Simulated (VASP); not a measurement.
# CoSiGe3 (Pm-3m) in VASP: notebook, part 2 of 2

VASP 6.6.1. Earlier steps stand in the parts before.

## (5) Relaxation of cell and atoms, PBE

This run uses another cell than the first one, of 18.59 Å³/atom.

The input, INCAR:

```
SYSTEM = CoSiGe3
ALGO     = Normal         ! electronic algorithm
EDIFF    = 1E-7           ! SCF threshold, eV
EDIFFG   = -0.01          ! ionic threshold
ENCUT    = 600            ! plane-wave cutoff, eV
GGA      = PE             ! functional
IBRION   = 2              ! ionic algorithm
ISIF     = 3              ! what is computed and relaxed
ISMEAR   = 0              ! smearing method
LASPH    = .TRUE.         ! aspherical terms in the spheres
LCHARG   = .FALSE.        ! write CHGCAR
LREAL    = .FALSE.        ! projectors in reciprocal space
LWAVE    = .FALSE.        ! write WAVECAR
NELM     = 100            ! most SCF steps
NSW      = 100            ! ionic steps
PREC     = Accurate       ! precision mode
SIGMA    = 0.1            ! smearing width, eV
```

The input, KPOINTS:

```
k-points
0
G
  8 8 8
  0 0 0
```

The input, POSCAR:

```
CoSiGe3
1.0
    4.5300164825      0.0000000000      0.0000000000
    0.0000000000      4.5300164825      0.0000000000
    0.0000000000      0.0000000000      4.5300164825
Co Si Ge
1 1 3
Direct
    0.5000000000      0.5000000000      0.5000000000
    0.0000000000      0.0000000000      0.0000000000
    0.5000000000      0.5000000000      0.0000000000
    0.0000000000      0.5000000000      0.5000000000
    0.5000000000      0.0000000000      0.5000000000
```

Run with:

```bash
cat potpaw_PBE.64/Co/POTCAR potpaw_PBE.64/Si/POTCAR potpaw_PBE.64/Ge_d/POTCAR > POTCAR
mpirun -np 1 vasp_std > vasp.out
```

Run time: 4.5 min. Hardware: 1 thread of Intel Xeon 8481C, shared host; peak memory 0.3 GiB.

Results (log left out):

* Free energy: -23.8976 eV
* Relaxed volume: 18.81 Å³/atom
* Relaxed cell: a = 4.548 Å, b = 4.548 Å, c = 4.548 Å, α = 90.00°, β = 90.00°, γ = 90.00°
* Space group after relaxing (to 0.1 Å): Pm-3m (No. 221)
* Energy gained by relaxing: 0.7 meV/atom
* Ionic steps: 3
* Pressure after relaxing: 0.0 GPa
* Band gap on the k mesh: zero (an odd number of electrons rules out a gap without spin polarisation)

Step by step:
```tsv
step	energy change (eV)	largest force (eV/Å)	pressure (GPa)	volume (Å³)
1	0.0000	0.0000	0.94	92.96
2	-0.0028	0.0000	-0.32	94.44
3	-0.0033	0.0000	0.00	94.06
```

Final structure:
```cif
data_structure
_symmetry_space_group_name_H-M 'P 1'
_symmetry_Int_Tables_number 1
_cell_length_a 4.5478
_cell_length_b 4.5478
_cell_length_c 4.5478
_cell_angle_alpha 90.000
_cell_angle_beta 90.000
_cell_angle_gamma 90.000
_cell_volume 94.06
loop_
_atom_site_label
_atom_site_type_symbol
_atom_site_fract_x
_atom_site_fract_y
_atom_site_fract_z
_atom_site_occupancy
Co1 Co 0.50000 0.50000 0.50000 1
Si1 Si 0.00000 0.00000 0.00000 1
Ge1 Ge 0.50000 0.50000 0.00000 1
Ge2 Ge 0.00000 0.50000 0.50000 1
Ge3 Ge 0.50000 0.00000 0.50000 1
```

Levels at points of the mesh, in eV from the Fermi level:
```
           k point  band 25  band 26  band 27  band 28  band 29  band 30  band 31  band 32
(0.00, 0.00, 0.00)    -1.83    -0.33    -0.33     1.33     1.33     1.33     2.00     2.00
(0.50, 0.00, 0.00)    -1.81    -0.26    -0.26    -0.23    -0.11    -0.05     2.42     3.04
(0.50, 0.50, 0.00)    -1.27    -1.08    -1.08     0.15     0.66     0.93     1.30     1.30
(0.50, 0.50, 0.50)    -2.99    -0.95    -0.95    -0.95     5.32     5.32     5.32     5.47
```

Caveat: an odd number of electrons without spin polarisation forces a metal; a magnetic or distorted state may lie lower. Spin polarisation is off, so any magnetic state and its effect on volume and gap are missing.

## (6) Relaxation of cell and atoms, PBE, collinear spin, ferromagnetic start

This run uses another cell than the first one, of 17.23 Å³/atom.

The input, INCAR:

```
SYSTEM = CoSiGe3
PREC = Accurate
ENCUT = 600
EDIFF = 1E-6
ISMEAR = 0
SIGMA = 0.1
LREAL = .False.
LASPH = .True.
NELM = 150
ALGO = Normal
ISIF = 3
LWAVE = .False.
LCHARG = .False.
ISPIN = 2
MAGMOM = 3 0 0 0 0
LORBIT = 11
LMAXMIX = 4
GGA = PE
IBRION = 2
NSW = 90
EDIFFG = -0.04
```

The input, KPOINTS:

```
regular mesh
0
Gamma
  4 4 4
  0 0 0
```

Edit POSCAR of step 5 so:

```diff
@@ -2,5 +2,5 @@
 1.0
-    4.5300164825      0.0000000000      0.0000000000
-    0.0000000000      4.5300164825      0.0000000000
-    0.0000000000      0.0000000000      4.5300164825
+    4.4167802600      0.0000000000      0.0000000000
+    0.0000000000      4.4167802600      0.0000000000
+    0.0000000000      0.0000000000      4.4167802600
 Co Si Ge
```

Potentials or basis: VASP PAW PBE potentials, release 64 (Co, Si, Ge_d).

Run with:

```bash
cat potpaw_PBE.64/Co/POTCAR potpaw_PBE.64/Si/POTCAR potpaw_PBE.64/Ge_d/POTCAR > POTCAR
mpirun -np 1 vasp_std > vasp.out
```

OUTCAR:

```text
SYSTEM = CoSiGe3
   PREC = Accurate
   ENCUT = 600
   EDIFF = 1E-6
   ISMEAR = 0
   LREAL = .False.
   LASPH = .True.
   NELM = 150
   ISIF = 3
   ISPIN = 2
   LORBIT = 11
   GGA = PE
   IBRION = 2
   NSW = 90
   EDIFFG = -0.04

 ion  position               nearest neighbor table
   1  0.500  0.500  0.500-   3 2.21   4 2.21   5 2.21   3 2.21   5 2.21   4 2.21
   2  0.000  0.000  0.000-
   3  0.500  0.500  0.000-   1 2.21   1 2.21
   4  0.000  0.500  0.500-   1 2.21   1 2.21
   5  0.500  0.000  0.500-   1 2.21   1 2.21

  LATTYP: Found a simple cubic cell.
 ALAT       =     4.4167802600

  Lattice vectors:

 A1 = (   4.4167802600,   0.0000000000,   0.0000000000)
 A2 = (   0.0000000000,   4.4167802600,   0.0000000000)
 A3 = (   0.0000000000,   0.0000000000,   4.4167802600)

Analysis of symmetry for initial positions (statically):
=====================================================================
 Subroutine PRICEL returns:
 Original cell was already a primitive cell.

 Routine SETGRP: Setting up the symmetry group for a
 simple cubic supercell.

 Subroutine GETGRP returns: Found 48 space group operations
 (whereof 48 operations were pure point group operations)
 out of a pool of 48 trial point group operations.

The static configuration has the point symmetry O_h .

Analysis of symmetry for dynamics (positions and initial velocities):
=====================================================================
 Subroutine PRICEL returns:
 Original cell was already a primitive cell.
[... 246 lines left out ...]

 number of electron      54.9999966 magnetization       0.0000002

 Free energy of the ion-electron system (eV)
  ---------------------------------------------------
  ext. energy  EPLUGINS =         0.00000000
  ---------------------------------------------------
  free energy    TOTEN  =       -24.06391719 eV

  energy without entropy =      -24.04816728  energy(sigma->0) =      -24.05604223

 E-fermi :   6.2432     XC(G=0): -10.8228

 val. band max:        6.2331571091   @ k =   0.5000   0.0000   0.0000
 cond. band min:       6.2443117062   @ k =   0.5000   0.0000   0.0000
 fundamental gap:      0.0111545971
 Fermi energy:         6.2432484667

 spin component 1

 k-point     1 :       0.0000    0.0000    0.0000
  band No.  band energies     occupation
      1     -18.5235      1.00000
      2     -18.5235      1.00000
      3     -18.5111      1.00000
      4     -18.5111      1.00000
      5     -18.5111      1.00000
      6     -18.4833      1.00000
[... 369 lines left out ...]
     34      11.8061      0.00000
     35      13.6527      0.00000
 Fermi energy:         6.2432484667

 spin component 2

 k-point     1 :       0.0000    0.0000    0.0000
  band No.  band energies     occupation
      1     -18.5235      1.00000
      2     -18.5235      1.00000
      3     -18.5111      1.00000
      4     -18.5111      1.00000
      5     -18.5111      1.00000
      6     -18.4833      1.00000
[... 401 lines left out ...]
  FREE ENERGIE OF THE ION-ELECTRON SYSTEM (eV)
  ---------------------------------------------------
  free  energy   TOTEN  =       -24.0639171862 eV

  energy  without entropy=      -24.0481672816  energy(sigma->0) =      -24.05604223

 reached required accuracy - stopping structural energy minimisation

 total charge

# of ion       s       p       d       tot
------------------------------------------
    1        0.489   0.618   7.628   8.736
    2        0.888   0.614   0.000   1.503
    3        1.246   0.957  10.040  12.243
    4        1.246   0.957  10.040  12.243
    5        1.246   0.957  10.040  12.243
--------------------------------------------------
tot          5.116   4.104  37.748  46.968

 magnetization (x)

# of ion       s       p       d       tot
------------------------------------------
    1       -0.000  -0.000   0.000   0.000
    2        0.000   0.000   0.000   0.000
    3       -0.000  -0.000  -0.000  -0.000
    4       -0.000  -0.000  -0.000  -0.000
    5       -0.000  -0.000  -0.000  -0.000
--------------------------------------------------
tot         -0.000   0.000   0.000   0.000
```

Run time: 3.5 min. Hardware: 1 thread of Intel Xeon 8481C, shared host; peak memory 0.28 GiB.

Results:

```
Free energy                                           : -24.0639 eV
Relaxed volume                                        : 18.67 Å³/atom
Relaxed cell                                          : a = 4.536 Å, b = 4.536 Å, c = 4.536 Å, α = 90.00°, β = 90.00°, γ = 90.00°
Space group after relaxing (to 0.1 Å)                 : Pm-3m (No. 221)
Energy gained by relaxing                             : 33.0 meV/atom
Ionic steps                                           : 3
Pressure after relaxing                               : 0.1 GPa
Net moment                                            : 0.00 μB per cell
Valence electrons inside the program's atomic spheres : Co 8.74; Si 1.50; Ge 12.24
```

Step by step:
```csv
step,energy change (eV),largest force (eV/Å),pressure (GPa),volume (Å³)
1,0.0000,0.0000,7.93,86.16
2,-0.1257,0.0000,-3.28,97.25
3,-0.1651,0.0000,0.06,93.33
```

Final structure:
```yaml
crystal:
  lattice:
    - [4.53604, 0.00000, 0.00000]
    - [0.00000, 4.53604, 0.00000]
    - [0.00000, 0.00000, 4.53604]
  atoms:
    - { symbol: Co, position: [0.50000, 0.50000, 0.50000] }
    - { symbol: Si, position: [0.00000, 0.00000, 0.00000] }
    - { symbol: Ge, position: [0.50000, 0.50000, 0.00000] }
    - { symbol: Ge, position: [0.00000, 0.50000, 0.50000] }
    - { symbol: Ge, position: [0.50000, 0.00000, 0.50000] }
```

Levels at points of the mesh, in eV from the Fermi level:
Spin up:
```csv
k point,band 24,band 25,band 26,band 27,band 28,band 29,band 30,band 31
"(0.00, 0.00, 0.00)",-1.76,-1.76,-0.24,-0.24,1.40,1.40,1.40,2.08
"(0.50, 0.00, 0.00)",-2.54,-1.74,-0.20,-0.20,-0.18,-0.01,0.00,2.52
"(0.50, 0.50, 0.00)",-2.49,-1.21,-1.02,-1.02,0.19,0.74,1.04,1.38
"(0.50, 0.50, 0.50)",-2.93,-2.93,-0.88,-0.88,-0.88,5.43,5.43,5.43
```
Spin down:
| k point | band 24 | band 25 | band 26 | band 27 | band 28 | band 29 | band 30 | band 31 |
| --- | --- | --- | --- | --- | --- | --- | --- | --- |
| (0.00, 0.00, 0.00) | -1.76 | -1.76 | -0.24 | -0.24 | 1.40 | 1.40 | 1.40 | 2.08 |
| (0.50, 0.00, 0.00) | -2.54 | -1.74 | -0.20 | -0.20 | -0.18 | -0.01 | 0.00 | 2.52 |
| (0.50, 0.50, 0.00) | -2.49 | -1.21 | -1.02 | -1.02 | 0.19 | 0.74 | 1.04 | 1.38 |
| (0.50, 0.50, 0.50) | -2.93 | -2.93 | -0.88 | -0.88 | -0.88 | 5.43 | 5.43 | 5.43 |

Caveat: the moments typed at the start vanished in this run.

The gap in the log of VASP goes by the Fermi energy; the results here count the filled bands.